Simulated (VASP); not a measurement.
Input of a VASP 6.6.1 run:

INCAR

```
PREC     = Accurate       # precision mode
ENCUT    = 400            # plane-wave cutoff, eV
EDIFF    = 1E-6           # SCF threshold, eV
ISMEAR   = 0              # smearing method
SIGMA    = 0.04           # smearing width, eV
LREAL    = F              # projectors in reciprocal space
LASPH    = T              # aspherical terms in the spheres
NELM     = 120            # most SCF steps
ALGO     = Normal         # electronic algorithm
ISIF     = 2              # what is computed and relaxed
LWAVE    = F              # write WAVECAR
LCHARG   = F              # write CHGCAR
LDIPOL   = T            
IDIPOL   = 3            
DIPOL    = 0.5 0.5 0.587
GGA      = PE             # functional
IVDW     = 12             # dispersion correction
NBANDS   = 24             # bands
GGA_COMPAT= F            
NELMDL   = -8
```

File KPOINTS:

```
regular mesh
0
Gamma
  6 6 1
```

POSCAR

```
As
1.0
    6.1825495551      0.0000000000      0.0000000000
   -3.0912747775      5.3542449749      0.0000000000
    0.0000000000      0.0000000000     19.6000000000
As
6
Direct
    0.6666670000      0.6666670000      0.5510816149
    0.3341374634      0.9979773787      0.5510759095
    1.0029156980      0.3341111949      0.5510783719
    0.3345847563      0.3317980720      0.6224521914
    1.0001187808      0.6662368913      0.6224269171
    0.6690165932      1.0007202832      0.6224318437
```

Potentials or basis: VASP PAW PBE potentials, release 64 (As).

Launch:

```bash
$ cat potpaw_PBE.64/As/POTCAR > POTCAR
$ mpirun -np 1 vasp_std > vasp.out
```

Estimate the band gap on the k mesh.

1.54 eV.

What does it give for the largest force?

0.103 eV/Å.

Predict the dispersion energy per atom.

-0.212 eV.

Forces on the atoms (eV/Å):
```
As   0.044 -0.021 -0.091
As  -0.004  0.048 -0.091
As  -0.040 -0.027 -0.091
As   0.000  0.021  0.090
As   0.018 -0.011  0.091
As  -0.019 -0.010  0.091
```

Cost: the PBE+D3(BJ) single point behind this (6 atoms in its input) took 5 min of wall time on one MPI rank of AMD EPYC 7R43 (Zen 3). The host was shared, so the time is rough.
